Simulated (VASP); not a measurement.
Here is a VASP 6.6.1 calculation.

File INCAR:

```
  PREC = Accurate
  ENCUT = 520
  EDIFF = 1E-7
  ISMEAR = 0
  SIGMA = 0.05
  LREAL = Auto
  LASPH = T
  NELM = 80
  ALGO = Normal
  ISIF = 2
  LWAVE = F
  LCHARG = F
  LDIPOL = T
  IDIPOL = 3
  DIPOL = 0.5 0.5 0.291
  GGA = PE
  IVDW = 12
  NBANDS = 52
```

The input KPOINTS:

```
Automatic mesh
0
Gamma
  5 6 1
```

The input POSCAR:

```
Al4N5
1.0
    6.2178777932      0.0000000000      0.0000000000
    0.0000000000      4.9778062151      0.0000000000
    0.0000000000      0.0000000000     22.0612415661
Al N
8 10
Direct
    0.0000000000      0.9984444684      0.1813134582
    0.5000000000      0.9984444684      0.1813134582
    0.2500000000      0.4984444684      0.2219944576
    0.7500000000      0.4984444684      0.2219944576
    0.2500000000      0.9927115344      0.3083994001
    0.7500000000      0.9927115344      0.3083994001
    0.0000000000      0.4640676885      0.3340308200
    0.5000000000      0.4640676885      0.3340308200
    0.0000000000      0.6165555316      0.1813134582
    0.5000000000      0.6165555316      0.1813134582
    0.2500000000      0.1165555316      0.2219944576
    0.7500000000      0.1165555316      0.2219944576
    0.2500000000      0.6144481599      0.3071137031
    0.7500000000      0.6144481599      0.3071137031
    0.0000000000      0.1109285761      0.3427387141
    0.5000000000      0.1109285761      0.3427387141
    0.1250000000      0.3609285761      0.4968551536
    0.1250000000      0.3609285761      0.5467163546
```

Potentials or basis: VASP PAW PBE potentials, release 64 (Al, N).

Run with:

```sh
$ cat potpaw_PBE.64/Al/POTCAR potpaw_PBE.64/N/POTCAR > POTCAR
$ mpirun -np 1 vasp_std > vasp.out
```

**Question.** Predict the dispersion energy per atom.

**Answer.** -0.155 eV.

**Question.** Predict the largest force.

**Answer.** 2.739 eV/Å.

**Question.** Estimate the band gap on the k mesh.

**Answer.** 1.44 eV (least direct gap 1.45 eV).

Forces in eV/Å, atoms in the order of the input:
```
Al   0.000 -1.588  2.232
Al   0.000 -1.589  2.225
Al   0.001  0.811 -1.853
Al   0.000  0.808 -1.858
Al  -0.031 -0.021 -0.006
Al   0.032 -0.019 -0.015
Al   0.022 -0.017  0.045
Al  -0.015  0.006 -0.009
N    0.000  0.684  0.644
N    0.000  0.684  0.645
N    0.004  0.095 -1.003
N   -0.005  0.095 -1.005
N    0.006  0.023 -0.004
N   -0.007  0.024  0.005
N   -0.019 -0.035 -0.025
N    0.005 -0.010  0.029
N    0.012  0.094 -2.137
N   -0.004 -0.046  2.090
```

Caveat: the standard files for N, O and F lose accuracy on very short bonds.

Run time: the PBE+D3(BJ) single point behind this (18 atoms in its input) took 22 min of wall time on one MPI rank of Intel Xeon Platinum 8375C (Ice Lake). The host was shared with other jobs, which can slow a run.
